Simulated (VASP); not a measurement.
# Co (P6_3/mmc) in VASP: settings compared, part 2 of 2

VASP 6.6.1.

## Step 3: Relaxation of cell and atoms, r2SCAN, collinear spin, ferromagnetic start, target pressure 20 GPa, at which the enthalpy is minimised

The input, POSCAR:

```
Co
1.0
    2.4719999032      0.0000000000      0.0000000000
   -1.2359999516      2.1408147143      0.0000000000
    0.0000000000      0.0000000000      4.0211440800
Co
2
Direct
    0.6666666667      0.3333333333      0.7500000000
    0.3333333333      0.6666666667      0.2500000000
```

The input, INCAR.step1:

```
PREC = Accurate
ENCUT = 600
ISMEAR = -1
SIGMA = 0.05
LREAL = False
LASPH = True
NELM = 150
ISPIN = 2
MAGMOM = 2 2
LMAXMIX = 4
GGA = PE
ALGO = Normal
EDIFF = 1E-4
LWAVE = True
LCHARG = False
```

The input, INCAR.step2:

```
PREC = Accurate
ENCUT = 600
EDIFF = 1E-6
ISMEAR = -1
SIGMA = 0.05
LREAL = False
LASPH = True
NELM = 150
ALGO = Normal
ISIF = 3
LWAVE = False
LCHARG = False
ISPIN = 2
MAGMOM = 2 2
LORBIT = 11
LMAXMIX = 4
METAGGA = R2SCAN
LMIXTAU = True
IBRION = 2
NSW = 60
EDIFFG = -0.01
PSTRESS = 200.0
ISTART = 1
```

The input, KPOINTS:

```
Automatic mesh
0
Gamma
  12 12 7
```

Potentials or basis: VASP PAW PBE potentials, release 64 (Co).

Run with:

```sh
$ cat potpaw_PBE.64/Co/POTCAR > POTCAR
$ cp INCAR.step1 INCAR
$ mpirun -np 1 vasp_std > vasp.out
$ cp INCAR.step2 INCAR
$ mpirun -np 1 vasp_std > vasp.out
```

OUTCAR:

```text
PREC = Accurate
   ENCUT = 600
   EDIFF = 1E-6
   ISMEAR = -1
   LREAL = False
   LASPH = True
   NELM = 150
   ISIF = 3
   ISPIN = 2
   LORBIT = 11
   METAGGA = R2SCAN
   IBRION = 2
   NSW = 60
   EDIFFG = -0.01
   PSTRESS = 200.0
   ISTART = 1

 ion  position               nearest neighbor table
   1  0.667  0.333  0.750-   2 2.47   2 2.47   2 2.47   2 2.47   2 2.47   2 2.47
   2  0.333  0.667  0.250-   1 2.47   1 2.47   1 2.47   1 2.47   1 2.47   1 2.47

  LATTYP: Found a hexagonal cell.
 ALAT       =     2.4719999032
 C/A-ratio  =     1.6266764715

  Lattice vectors:

 A1 = (   2.4719999032,   0.0000000000,   0.0000000000)
 A2 = (  -1.2359999516,   2.1408147143,   0.0000000000)
 A3 = (   0.0000000000,   0.0000000000,   4.0211440800)

Analysis of symmetry for initial positions (statically):
[... 417 lines left out ...]
     14      35.2564      0.00000
[... 403 lines left out ...]
      4       7.5440      1.00000
      5       8.3540      1.00000
      6       8.3765      1.00000
      7       8.9649      1.00000
      8       9.8939      1.00000
      9       9.9523      1.00000
     10      10.0955      1.00000
     11      10.4626      1.00000
     12      16.3742      0.00000
     13      21.3338      0.00000
     14      23.1754      0.00000
     15      28.6257      0.00000

 [... further k-points ...]

 spin component 2

 k-point     1 :       0.0000    0.0000    0.0000
  band No.  band energies     occupation
      1       1.2448      1.00000
      2       6.6584      1.00000
      3      10.6176      1.00000
      4      10.6653      1.00000
      5      10.6654      1.00000
      6      10.9552      1.00000
      7      11.1151      0.99999
      8      11.1152      0.99999
      9      11.6343      0.84092
     10      11.6343      0.84090
     11      13.0944      0.00000
     12      13.0944      0.00000
     13      20.2785      0.00000
     14      35.0150      0.00000
[... 448 lines left out ...]
  energy  without entropy=      -26.3229061750  energy(sigma->0) =      -26.32885859

  enthalpy is  TOTEN    =       -23.8720779150 eV   P V=        2.4627330877

 reached required accuracy - stopping structural energy minimisation

 total charge

# of ion       s       p       d       tot
------------------------------------------
    1        0.552   0.648   7.303   8.503
    2        0.552   0.648   7.303   8.503
--------------------------------------------------
tot          1.104   1.296  14.606  17.006

 magnetization (x)

# of ion       s       p       d       tot
------------------------------------------
    1       -0.014  -0.091   1.829   1.724
    2       -0.014  -0.091   1.829   1.724
--------------------------------------------------
tot         -0.028  -0.181   3.658   3.449
```

OUTCAR.step1:

```text
PREC = Accurate
   ENCUT = 600
   ISMEAR = -1
   LREAL = False
   LASPH = True
[... 1110 lines left out ...]
      1.23600      0.71360      3.01586         0.000000     -0.000000      0.000000
     -0.00000      1.42721      1.00529        -0.000000      0.000000      0.000000
 -----------------------------------------------------------------------------------
    total drift:                                0.000000     -0.000000     -0.000000

  FREE ENERGIE OF THE ION-ELECTRON SYSTEM (eV)
  ---------------------------------------------------
  free  energy   TOTEN  =       -14.0679452385 eV

  energy  without entropy=      -14.0521268515  energy(sigma->0) =      -14.06003605
```

It took 16 min on 1 thread of Intel Xeon 8259CL, shared host; peak memory 0.2 GiB.

What came out:

* Free energy: -26.3348 eV
* Relaxed volume: 9.86 Å³/atom
* Relaxed cell: a = 2.415 Å, b = 2.415 Å, c = 3.906 Å, α = 90.00°, β = 90.00°, γ = 120.00°
* Space group after relaxing (to 0.1 Å): P6_3/mmc (No. 194)
* Energy change on relaxing (the run minimises the enthalpy): +44.6 meV/atom
* Ionic steps: 13
* Pressure after relaxing: 20.1 GPa
* Net moment: 3.37 μB per cell
* Site moments: Co +1.72 μB
* Valence electrons inside the program's atomic spheres: Co 8.50

Step by step:
```csv
step,energy change (eV),largest force (eV/Å),pressure (GPa),volume (Å³)
1,0.0000,0.0000,-0.01,21.28
2,0.7091,0.0000,71.58,17.44
3,0.0805,0.0000,18.88,19.81
4,0.0875,0.0000,19.84,19.75
5,0.0912,0.0000,20.33,19.72
6,0.0924,0.0000,20.47,19.70
7,0.0924,0.0000,20.44,19.70
8,0.0923,0.0000,20.37,19.70
9,0.0916,0.0000,20.33,19.71
10,0.0923,0.0000,20.48,19.70
11,0.0923,0.0000,20.45,19.70
12,0.0838,0.0000,19.32,19.77
13,0.0892,0.0000,20.05,19.73
```

Final structure:
```xyz
2
Lattice="2.4149 0.0000 0.0000 -1.2075 2.0914 0.0000 0.0000 0.0000 3.9063" Properties=species:S:1:pos:R:3 pbc="T T T"
Co    1.2075    0.6971    2.9297
Co    0.0000    1.3942    0.9766
```

Levels at points of the mesh, in eV from the Fermi level:
Spin up:
| k point | band 7 | band 8 | band 9 | band 10 | band 11 | band 12 | band 13 | band 14 | band 15 |
| --- | --- | --- | --- | --- | --- | --- | --- | --- | --- |
| (0.00, 0.00, 0.00) | -3.09 | -2.70 | -2.70 | -1.43 | -1.43 | -0.25 | 7.11 | 23.54 | 27.03 |
| (0.50, 0.00, 0.00) | -2.95 | -1.27 | -1.18 | -1.10 | 1.19 | 3.60 | 10.62 | 11.50 | 13.71 |
Spin down:
```csv
k point,band 5,band 6,band 7,band 8,band 9,band 10
"(0.00, 0.00, 0.00)",-1.05,-0.76,-0.60,-0.60,-0.08,-0.08
"(0.50, 0.00, 0.00)",-1.24,-1.24,-0.69,1.53,1.69,1.73
```

Caveat: the cell is relaxed towards a set pressure, so the run minimises the enthalpy, not the energy; the PAW data sets were made with another functional, which shifts forces and pressure a little.

## Step 4: Single point, PBEsol, collinear spin, ferromagnetic start

The input, INCAR:

```
PREC = Accurate ; ENCUT = 690
EDIFF = 1E-6 ; ISMEAR = -1
SIGMA = 0.05 ; LREAL = False
LASPH = True ; NELM = 200
ALGO = Normal ; ISIF = 2
LWAVE = False ; LCHARG = False
ISPIN = 2 ; MAGMOM = 4 4
LORBIT = 11 ; NUPDOWN = 8.0
LMAXMIX = 4 ; GGA = PS
NBANDS = 28 ; GGA_COMPAT = False
```

The input, KPOINTS:

```
regular mesh
0
Gamma
  10 10 6
```

POSCAR is that of step 3.

Potentials or basis: VASP PAW PBE potentials, release 64 (Co_sv).

Run with:

```sh
$ cat potpaw_PBE.64/Co_sv/POTCAR > POTCAR
$ mpirun -np 1 vasp_std > vasp.out
```

It took 92 s on 1 thread of Intel Xeon 6975P-C (Granite Rapids), shared host; peak memory 0.2 GiB.

Results (log left out):

```yaml
Free_energy: -3.3950 eV
Pressure: 109.6 GPa
Net_moment: 8.00 μB per cell
Site_moments: Co +3.33 μB
Valence_electrons_inside_the_program's_atomic_spheres: Co 14.88
```

Stress tensor (GPa, compression positive):
```
105.91   0.00   0.00
  0.00 105.91   0.00
  0.00   0.00 116.96
```

Caveat: the stress differs along the axes, from 106 to 117 GPa; the PAW data sets were made with another functional, which shifts forces and pressure a little; the total moment is fixed, so each spin has its own Fermi level and the state may be an excited one.

## Step 5: Overview

```csv
task,level,potentials or basis,fixed moment (μB),cell,k mesh,cutoff (eV),gap on the mesh (eV),pressure (GPa),moment (μB)
relaxation of cell and atoms,PBE,"VASP PAW PBE potentials, release 64 (Co)",-,relaxed to 10 GPa,12 × 12 × 7,600,none,10.1,3.13
relaxation of cell and atoms,r2SCAN,"VASP PAW PBE potentials, release 64 (Co)",-,relaxed to 20 GPa,12 × 12 × 7,600,none,20.1,3.37
single point,PBEsol,"VASP PAW PBE potentials, release 64 (Co_sv)",8.0,as given,10 × 10 × 6,690,-,109.6,8.00
```

Alike in all rows: spin collinear, ferromagnetic start; smearing fermi-dirac 0.05 eV.

Caveats: the cell is relaxed towards a set pressure, so the run minimises the enthalpy, not the energy (at least some runs); the PAW data sets were made with another functional, which shifts forces and pressure a little (at least some runs); the stress differs along the axes, from 106 to 117 GPa (at least some runs); the total moment is fixed, so each spin has its own Fermi level and the state may be an excited one (at least some runs).

Total energies depend on the potentials used, so only differences within one code and one set of settings carry meaning.
